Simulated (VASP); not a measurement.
Set up this calculation in VASP 6.6.1, as the native input.

```yaml
Task: single point
Functional: PBE
Potentials_or_basis: VASP PAW PBE potentials, release 64 (Ta_pv, Br)
Cutoff: 500 eV
k_mesh: 6 × 6 × 6
Occupations: gaussian, width 0.1 eV
Spin: no spin polarisation
Dipole_correction: no
Further_INCAR_settings: ALGO = Normal; EDIFF = 1e-06; NBANDS = 16
```

The structure of TaBr lies in POSCAR:

```
TaBr
1.0
    0.0000000000      3.0490005200      3.0490005200
    3.0490005200      0.0000000000      3.0490005200
    3.0490005200      3.0490005200      0.0000000000
Ta Br
1 1
Direct
    0.0000000000      0.0000000000      0.0000000000
    0.7500000000      0.7500000000      0.7500000000
```

The cell was generated, and may not be a known phase.

The input as run:

INCAR

```
  PREC = Accurate
  ENCUT = 500
  EDIFF = 1E-6
  ISMEAR = 0
  SIGMA = 0.1
  LREAL = False
  LASPH = True
  NELM = 120
  ALGO = Normal
  ISIF = 2
  LWAVE = False
  LCHARG = True
  GGA = PE
  LELF = True
  LVHAR = True
  NBANDS = 16
  GGA_COMPAT = False
```

KPOINTS

```
regular mesh
0
Gamma
  6 6 6
```

Potentials or basis: VASP PAW PBE potentials, release 64 (Ta_pv, Br).

Launch:

```bash
$ cat potpaw_PBE.64/Ta_pv/POTCAR potpaw_PBE.64/Br/POTCAR > POTCAR
$ mpirun -np 1 vasp_std > vasp.out
```

Results of the run:

The pressure is -8.9 GPa and the band gap on the k mesh is zero (bands 9 and 10 overlap by 0.72 eV).

Caveat: the cell stands under tension; spin-orbit coupling is left out, which moves the levels of the heavy elements.

It took 26 s on 1 thread of Intel Xeon 8259CL (shared host), peak memory 0.17 GiB.
